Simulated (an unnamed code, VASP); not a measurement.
## Al4Ni in VASP and in the unnamed code

```
Al Ni
1.0
     3.58340    2.06888    3.56552
    -3.58340    2.06888    3.56552
     0.00000   -4.13775    3.56552
Al Ni
8 2
Direct
  0.87051 0.62949 0.25000
  0.25000 0.87051 0.62949
  0.62949 0.25000 0.87051
  0.12949 0.37051 0.75000
  0.75000 0.12949 0.37051
  0.37051 0.75000 0.12949
  0.25000 0.25000 0.25000
  0.75000 0.75000 0.75000
  0.00000 0.00000 0.00000
  0.50000 0.50000 0.50000
```

Alike in both runs: task relaxation of cell and atoms; functional PBE; k mesh 6 × 6 × 6; occupations gaussian, width 0.1 eV; no spin polarisation.

|  | VASP | unnamed code |
| --- | --- | --- |
| version | VASP 6.6.1 | unnamed code |
| potentials or method | VASP PAW PBE potentials, release 64 (Al, Ni) | scalar-relativistic, plane waves, PAW |
| plane-wave cutoff (eV) | 600 | 420 |
| valence electrons in the cell | 44 | 60 |

VASP gave:

| Property | Result |
| --- | --- |
| gap on the k mesh at the Fermi level, each at its own relaxed structure (eV) | none |
| relaxed volume (Å³/atom) | 15.68 |
| relaxed length of the cell vector where the two differ most in proportion (Å) | 5.413 |

Question: Estimate the unnamed code's values.

Answer: gap on the k mesh at the Fermi level, each at its own relaxed structure (eV): none; relaxed volume (Å³/atom): 15.72; relaxed length of the cell vector where the two differ most in proportion (Å): 5.418.

A gap of «none» marks a metal or a gap that the smearing closes. VASP's potentials hold 44 valence electrons a cell and the unnamed code's 60, so a difference there can come from the potentials and not from the codes.

Cost of the runs:

|  | VASP | unnamed code |
| --- | --- | --- |
| wall time | not given | 58 s |
| run on | 1 core | 1 thread |
| processor | AMD EPYC 9R45 (Zen 5) | Intel Xeon Platinum 8375C (Ice Lake) |
| launch command | `mpirun -np 1 vasp_std > vasp.out` | `dft run input.yaml --threads 1 --pin off --max-ram 2560MiB --backend cpu --events-out ev --progress --plain --runs-dir out` |

Each run was timed once on a host shared with other jobs, which can slow it. The unnamed code's time covers its whole relaxation, of 6 steps. The unnamed code was a development build.
